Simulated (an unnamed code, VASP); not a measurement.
# CO: VASP beside the unnamed code

```
O C
1.0
     7.74175    0.00000    0.00000
     0.00000    7.74175    0.00000
     0.00000    0.00000    7.74175
O C
10 10
Cartesian
  7.7693 2.1200 1.6239
  1.3622 5.0236 3.7356
  6.7481 6.4690 1.0531
  2.9570 0.9705 5.1713
  6.8631 2.9113 4.8379
  1.9745 6.3294 -0.3134
  6.9592 7.4431 4.0948
  3.1664 1.5091 1.8036
  4.9629 5.0847 3.4062
  4.7935 4.1471 6.9987
  7.0394 2.1250 0.7539
  1.7029 4.6399 2.7216
  5.8312 6.8173 0.4783
  3.1893 0.0486 4.5477
  7.7558 2.5793 5.4596
  1.4032 5.3696 -0.5210
  6.9823 6.9751 5.1283
  3.4278 1.4125 0.7005
  4.8994 4.2415 2.6488
  4.0194 3.9262 6.1978
```

Alike in both runs: functional PBE; dispersion D3(BJ); k mesh 1 × 1 × 1; occupations fermi-dirac, width 0.05 eV; no spin polarisation.

The unnamed code relaxed the structure, and its values are those at the end. VASP's run is a single point on that final structure, the one shown.

|  | VASP | unnamed code |
| --- | --- | --- |
| version | VASP 6.6.1 | unnamed code |
| potentials or method | VASP PAW PBE potentials, release 64 (O, C) | scalar-relativistic, plane waves, PAW |
| plane-wave cutoff (eV) | 520 | 420 |
| valence electrons in the cell | 100 | 100 |

VASP gave:

* rms of the force components (eV/Å): 0.474

Q: Estimate the unnamed code's values.

A: rms of the force components (eV/Å): 0.090.

One of these differences is far larger than is usual between the two programs; its cause wasn't traced.

Noted on VASP's run: the standard files for N, O and F lose accuracy on very short bonds.

Run times:

|  | VASP | unnamed code |
| --- | --- | --- |
| wall time | not given | 33 s |
| run on | 1 core | 1 thread |
| processor | Intel Xeon Platinum 8488C (Sapphire Rapids) | AMD EPYC 7R43 (Zen 3) |
| launch command | `mpirun -np 1 vasp_gam > vasp.out` | `dft run input.yaml --threads 1 --pin off --max-ram 3072MiB --backend cpu --events-out ev --progress --plain --runs-dir out` |

Each run was timed once on a shared host, so it is rough. The unnamed code's time covers its whole relaxation, of 15 steps. The unnamed code was a development build.
